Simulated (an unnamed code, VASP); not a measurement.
# Sn in VASP and in the unnamed code

```
Sn
1.0
     0.00000    3.27017    3.27017
     3.27017    0.00000    3.27017
     3.27017    3.27017    0.00000
Sn
2
Direct
  0.00000 0.00000 0.00000
  0.25000 0.25000 0.25000
```

Alike in both runs: functional PBEsol; k mesh 12 × 12 × 12; occupations gaussian, width 0.1 eV; no spin polarisation.

The unnamed code relaxed the structure, and its values are those at the end. VASP's run is a single point on that final structure, the one shown.

|  | VASP | unnamed code |
| --- | --- | --- |
| version | VASP 6.6.1 | unnamed code |
| potentials or method | VASP PAW PBE potentials, release 64 (Sn_d) | scalar-relativistic, plane waves, PAW |
| plane-wave cutoff (eV) | 520 | 420 |
| valence electrons in the cell | 28 | 28 |

VASP gave:

- gap on the k mesh at the Fermi level (eV): none
- pressure (GPa): -0.1

Q: What did the unnamed code give for the same quantities?

A: gap on the k mesh at the Fermi level (eV): none; pressure (GPa): 0.0.

VASP's potentials were made for PBE, not for PBEsol. A gap of «none» marks a metal or a gap that the smearing closes.

Run times:

|  | VASP | unnamed code |
| --- | --- | --- |
| wall time | not given | 25 s |
| run on | 1 core | 1 thread |
| processor | Intel Xeon Platinum 8259CL (Skylake/Cascade Lake) | Intel Xeon Platinum 8488C (Sapphire Rapids) |
| launch command | `mpirun -np 1 vasp_std > vasp.out` | `dft run input.yaml --threads 1 --pin off --max-ram 2560MiB --backend cpu --events-out ev --progress --plain --runs-dir out` |

Each run was timed once on a shared host, so it is rough. The unnamed code's time covers its whole relaxation, of 5 steps. The unnamed code was a development build.
